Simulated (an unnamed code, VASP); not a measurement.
## MgI2: VASP beside the unnamed code

```
I Mg
1.0
     4.20584    0.00000    0.00000
    -2.10292    3.64236    0.00000
     0.00000    0.00000   30.60000
I Mg
2 1
Cartesian
  0.0000 2.4282 7.0262
  2.1029 1.2141 10.3738
  0.0000 0.0000 8.7000
```

Alike in both runs: functional PBE; k mesh 12 × 12 × 1; occupations gaussian, width 0.03 eV; no spin polarisation.

The unnamed code relaxed the structure, and its values are those at the end. VASP's run is a single point on that final structure, the one shown.

|  | VASP | unnamed code |
| --- | --- | --- |
| version | VASP 6.6.1 | unnamed code |
| potentials or method | VASP PAW PBE potentials, release 64 (I, Mg) | scalar-relativistic, plane waves, PAW |
| plane-wave cutoff (eV) | 520 | 420 |
| valence electrons in the cell | 16 | 44 |

```csv
,VASP,unnamed code,unnamed code less VASP
gap on the k mesh at the Fermi level (eV),3.64,3.66,+0.016
least direct gap on the mesh (eV),3.98,3.99,+0.014
rms of the force components (eV/Å),0.005,0.001,-0.0048
```

VASP's potentials hold 16 valence electrons a cell and the unnamed code's 44, so a difference there can come from the potentials and not from the codes. The unnamed code's warnings: slab cell height set, structure snapped to symmetry, xc potential rough in thin density.

Spin-orbit coupling is off throughout.

Run times:

- unnamed code: 14 s of wall time on 4 threads of an Intel Xeon 6975P-C (Granite Rapids), started by `dft run input.yaml --threads 4 --pin off --max-ram 12288MiB --backend cpu --events-out ev --progress --plain --runs-dir out`.

Each run was timed once on a shared host, so it is rough. The unnamed code's time covers its whole relaxation, of 4 steps. The unnamed code was a development build. These times show the scale of the cost.
